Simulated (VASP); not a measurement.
Wanted: the native input for a VASP 6.6.1 run.

* Task: single point
* Functional: PBEsol
* Dispersion: D4
* Potentials or basis: VASP PAW PBE potentials, release 64 (Ta_pv)
* Cutoff: 500 eV
* k mesh: 18 × 18 × 18
* Occupations: gaussian, width 0.1 eV
* Spin: no spin polarisation
* Dipole correction: no
* Further INCAR settings: ALGO = Normal; EDIFF = 1e-06; NBANDS = 12

The structure of Ta lies in POSCAR:

```
Ta
1.0
   -1.6358967564      1.6358967564      1.6358967564
    1.6358967564     -1.6358967564      1.6358967564
    1.6358967564      1.6358967564     -1.6358967564
Ta
1
Direct
    0.0000000000      0.0000000000      0.0000000000
```

One way to write it, as run:

INCAR

```
SYSTEM = Ta
PREC = Accurate ; ENCUT = 500
EDIFF = 1E-6 ; ISMEAR = 0
SIGMA = 0.1 ; LREAL = .False.
LASPH = .True. ; NELM = 120
ALGO = Normal ; ISIF = 2
LWAVE = .False. ; LCHARG = .True.
GGA = PS ; IVDW = 13
LELF = .True. ; LVHAR = .True.
NBANDS = 12 ; GGA_COMPAT = .False.
```

KPOINTS

```
Automatic mesh
0
Gamma
  18 18 18
  0 0 0
```

Potentials or basis: VASP PAW PBE potentials, release 64 (Ta_pv).

The run is started by

```bash
$ cat potpaw_PBE.64/Ta_pv/POTCAR > POTCAR
$ mpirun -np 1 vasp_std > vasp.out
```

Results of the run:

```
Pressure                   : 0.2 GPa
Band gap on the k mesh     : zero (an odd number of electrons rules out a gap without spin polarisation)
Dispersion energy per atom : -0.191 eV
```

Caveat: the PAW data sets were made with another functional, which shifts forces and pressure a little; spin-orbit coupling is left out, which moves the levels of the heavy elements.

Run time: 50 s on 1 thread of Intel Xeon 8481C, with other jobs on the host, peak memory 0.17 GiB.
